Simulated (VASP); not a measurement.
## ScAlSbP3: single point with PBE

The system is ScAlSbP3.

```
CELL_PARAMETERS angstrom
4.75606 0.00000 0.00000
0.00000 4.75606 0.00000
0.00000 0.00000 5.49413
ATOMIC_POSITIONS crystal
Sc 0.00000 0.00000 0.00000
Al 0.50000 0.50000 0.50000
Sb 0.50000 0.50000 0.00000
P 0.00000 0.50000 0.50000
P 0.50000 0.00000 0.50000
P 0.00000 0.00000 0.50000
```

The cell was generated, and may not be a known phase.

```json
{"Program": "VASP 6.6.1", "Task": "single point", "Functional": "PBE", "Potentials or basis": "VASP PAW PBE potentials, release 64 (Sc_sv, Al, Sb, P)", "Cutoff": "520 eV", "k mesh": "4 × 4 × 4", "Occupations": "gaussian, width 0.1 eV", "Spin": "collinear spin", "Starting moments": "[1.0, 0.0, 0.0, 0.0, 0.0, 0.0] μB", "Dipole correction": "no", "Further INCAR settings": "ALGO = Normal; EDIFF = 1e-07; NBANDS = 30"}
```

| Quantity | Value |
| --- | --- |
| Pressure | -0.1 GPa |
| Band gap on the k mesh | zero (filled and empty bands overlap) |
| Net moment | 0.00 μB per cell |
| Valence electrons inside the program's atomic spheres | Sc 9.15; Al 0.78; Sb 2.45; P 2.48, 2.43 (each value once) |

Stress tensor (GPa, compression positive):
```
-0.24  0.00  0.00
 0.00 -0.24  0.00
 0.00  0.00  0.06
```

Levels at points of the mesh, in eV from the Fermi level:
Spin up:
| k point | band 15 | band 16 | band 17 | band 18 | band 19 | band 20 |
| --- | --- | --- | --- | --- | --- | --- |
| (0.00, 0.00, 0.00) | -0.73 | -0.35 | 0.09 | 0.09 | 0.34 | 0.34 |
| (0.50, 0.00, 0.00) | -0.77 | -0.32 | -0.23 | -0.15 | 0.22 | 0.53 |
| (0.50, 0.50, 0.00) | -1.83 | -0.76 | -0.30 | 0.24 | 0.30 | 0.30 |
| (0.00, 0.00, 0.50) | -1.63 | -1.11 | -1.11 | 0.07 | 0.78 | 1.25 |
| (0.50, 0.00, 0.50) | -1.55 | -0.91 | 0.04 | 0.14 | 0.79 | 1.36 |
| (0.50, 0.50, 0.50) | -0.06 | -0.06 | 0.12 | 0.94 | 1.03 | 1.03 |
Spin down:
```tsv
k point	band 15	band 16	band 17	band 18	band 19	band 20
(0.00, 0.00, 0.00)	-0.73	-0.35	0.09	0.09	0.34	0.34
(0.50, 0.00, 0.00)	-0.77	-0.32	-0.23	-0.15	0.22	0.53
(0.50, 0.50, 0.00)	-1.83	-0.76	-0.30	0.24	0.30	0.30
(0.00, 0.00, 0.50)	-1.63	-1.11	-1.11	0.07	0.78	1.25
(0.50, 0.00, 0.50)	-1.55	-0.91	0.04	0.14	0.79	1.36
(0.50, 0.50, 0.50)	-0.06	-0.06	0.12	0.94	1.03	1.03
```

It took 2.6 min on 1 thread of Intel Xeon 6975P-C, with other jobs on the host, peak memory 0.33 GiB.

Caveat: semilocal functionals underestimate gaps, and a narrow one can read as zero; spin-orbit coupling is left out, which moves the levels of the heavy elements.
